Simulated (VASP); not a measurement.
Wanted: the native input for a VASP 6.6.1 run.

```
Task                   : single point
Functional             : PBEsol
Potentials or basis    : VASP PAW PBE potentials, release 64 (Al, Ga_d, N)
Cutoff                 : 520 eV
k mesh                 : 6 × 6 × 4
Occupations            : fermi-dirac, width 0.03 eV
Spin                   : no spin polarisation
Dipole correction      : no
Further INCAR settings : ALGO = Normal; EDIFF = 1e-06; NBANDS = 31
```

The structure of Al3GaN4 lies in POSCAR:

```
Al3GaN4
1.0
    2.8931579609      0.0000000000      0.0000000000
    0.0000000000      2.8931579609      0.0000000000
    0.0000000000      0.0000000000      8.1939096002
Al Ga N
3 1 4
Direct
    0.5000000000      0.5000000000      0.7465081844
    0.0000000000      0.0000000000      0.5000000000
    0.5000000000      0.5000000000      0.2534918156
    0.0000000000      0.0000000000      0.0000000000
    0.0000000000      0.0000000000      0.2554115258
    0.5000000000      0.5000000000      0.0000000000
    0.0000000000      0.0000000000      0.7445884742
    0.5000000000      0.5000000000      0.5000000000
```

The input as run:

INCAR

```
PREC = Accurate
ENCUT = 520
EDIFF = 1E-6
ISMEAR = -1
SIGMA = 0.03
LREAL = False
LASPH = True
NELM = 80
ALGO = Normal
ISIF = 2
LWAVE = False
LCHARG = True
GGA = PS
LELF = True
LVHAR = True
NBANDS = 31
```

KPOINTS

```
regular mesh
0
Gamma
  6 6 4
```

Potentials or basis: VASP PAW PBE potentials, release 64 (Al, Ga_d, N).

Launch:

```sh
$ cat potpaw_PBE.64/Al/POTCAR potpaw_PBE.64/Ga_d/POTCAR potpaw_PBE.64/N/POTCAR > POTCAR
$ mpirun -np 1 vasp_std > vasp.out
```

It gave:

| Item | Value |
| --- | --- |
| Pressure | 0.1 GPa |
| Largest force | 0.013 eV/Å |
| Band gap on the k mesh | 2.44 eV (least direct gap 3.05 eV) |

Caveat: the PAW data sets were made with another functional, which shifts forces and pressure a little.

Run time: 100 s on 1 thread of AMD EPYC 7R43 64-Core Processor (Zen 3) (shared host), peak memory 0.17 GiB.
